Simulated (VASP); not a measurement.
Wanted: the native input for a VASP 6.6.1 run.

```yaml
Task: single point
Functional: PBE
Potentials_or_basis: VASP PAW PBE potentials, release 64 (Dy, Ga_d, H)
Cutoff: 690 eV
k_mesh: 10 × 10 × 10
Occupations: gaussian, width 0.1 eV
Spin: no spin polarisation
Dipole_correction: no
Second_try: not_converged
Further_INCAR_settings: ALGO = All; EDIFF = 1e-06; NBANDS = 28
```

The structure of DyGaH4 lies in POSCAR:

```
DyGaH4
1.0
    0.0000000000      3.1209386908      3.1209386908
    3.1209386908      0.0000000000      3.1209386908
    3.1209386908      3.1209386908      0.0000000000
Dy Ga H
1 1 4
Direct
    0.5000000000      0.5000000000      0.5000000000
    0.2500000000      0.2500000000      0.2500000000
    0.8700627282      0.8700627282      0.8700627282
    0.8700627282      0.3898118153      0.8700627282
    0.3898118153      0.8700627282      0.8700627282
    0.8700627282      0.8700627282      0.3898118153
```

The cell was generated, and may not be a known phase.

The input as run:

INCAR

```
ALGO = All
EDIFF = 1E-6
ENCUT = 690
GGA = PE
GGA_COMPAT = False
ISEARCH = 1
ISIF = 2
ISMEAR = 0
KPAR = 4
LASPH = True
LCHARG = False
LMAXMIX = 6
LREAL = False
LWAVE = False
NBANDS = 28
NELM = 300
PREC = Accurate
SIGMA = 0.1
```

KPOINTS

```
k-points
0
Gamma
  10 10 10
```

Potentials or basis: VASP PAW PBE potentials, release 64 (Dy, Ga_d, H).

The run is started by

```console
$ cat potpaw_PBE.64/Dy/POTCAR potpaw_PBE.64/Ga_d/POTCAR potpaw_PBE.64/H/POTCAR > POTCAR
$ mpirun -np 4 vasp_std > vasp.out
```

It gave:

The pressure is -4.0 GPa, the largest force is 0.051 eV/Å and the band gap on the k mesh is zero (an odd number of electrons rules out a gap without spin polarisation).

Caveat: the cell stands under tension; spin-orbit coupling is left out, which moves the levels of the heavy elements; an odd number of electrons without spin polarisation forces a metal; a magnetic or distorted state may lie lower; semilocal functionals describe open f shells poorly, which spoils levels, moments and volumes.

Run time: 82 s on 4 MPI ranks on AMD EPYC 9R45 96-Core Processor (Zen 5) (shared host), peak memory 0.42 GiB a rank.
